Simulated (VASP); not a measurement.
Be3ZnSe: single point with PBE

Be3ZnSe:

```
CELL_PARAMETERS angstrom
4.22659 0.00000 0.00000
0.00000 4.22659 0.00000
0.00000 0.00000 4.22659
ATOMIC_POSITIONS crystal
Be 0.50000 0.00000 0.00000
Be 0.00000 0.50000 0.00000
Be 0.00000 0.00000 0.50000
Zn 0.00000 0.00000 0.00000
Se 0.50000 0.50000 0.50000
```

The cell was generated, and may not be a known phase.

```yaml
Program: VASP 6.6.1
Task: single point
Functional: PBE
Potentials_or_basis: VASP PAW PBE potentials, release 64 (Be, Zn, Se)
Cutoff: 600 eV
k_mesh: 4 × 4 × 4
Occupations: gaussian, width 0.2 eV
Spin: no spin polarisation
Dipole_correction: no
Further_INCAR_settings: ALGO = Normal; EDIFF = 1e-06; NBANDS = 20
```

```
Pressure               : 0.4 GPa
Band gap on the k mesh : zero (bands 12 and 13 overlap by 3.63 eV)
```

Levels at points of the mesh, in eV from the Fermi level:
```csv
k point,band 10,band 11,band 12,band 13,band 14,band 15
"(0.00, 0.00, 0.00)",-3.59,0.84,0.84,0.84,1.15,1.15
"(0.50, 0.00, 0.00)",-2.24,-1.58,-1.12,-1.12,2.02,2.82
"(0.50, 0.50, 0.00)",-1.72,-0.04,0.55,0.93,0.93,2.61
"(0.50, 0.50, 0.50)",-4.13,-2.79,-2.79,-2.79,5.07,5.07
```

Wall time 15 s on 1 thread of Intel Xeon 8481C, with other jobs on the host, peak memory 0.21 GiB.

Caveat: the k points lie up to 0.37 Å⁻¹ apart, too coarse for converged energies and pressures of a metal.
